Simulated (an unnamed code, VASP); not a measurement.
**One calculation of N, two programs**

```
N
1.0
     9.00000    0.00000    0.00000
     0.00000    9.50000    0.00000
     0.00000    0.00000   10.00000
N
2
Direct
  0.50000 0.50000 0.44536
  0.50000 0.50000 0.55464
```

Alike in both runs: functional r2SCAN; k mesh 1 × 1 × 1; no spin polarisation.

The unnamed code relaxed the structure, and its values are those at the end. VASP's run is a single point on that final structure, the one shown.

```csv
,VASP,unnamed code
version,VASP 6.6.1,unnamed code
potentials or method,"VASP PAW PBE potentials, release 64 (N), cutoff 520 eV","plane waves, PAW"
occupations,"methfessel-paxton of order 1, width 0.02 eV","cold, width 0.02 eV"
valence electrons in the cell,10,10
```

The unnamed code gave:

| Quantity | Value |
| --- | --- |
| rms of the force components (eV/Å) | 0.000 |

Task: Which values does VASP return?

Result: rms of the force components (eV/Å): 1.350.

VASP's potentials were made for PBE, not for r2SCAN. The unnamed code's warnings: stress scf threshold loose.

Noted on VASP's run: the standard files for N, O and F lose accuracy on very short bonds.
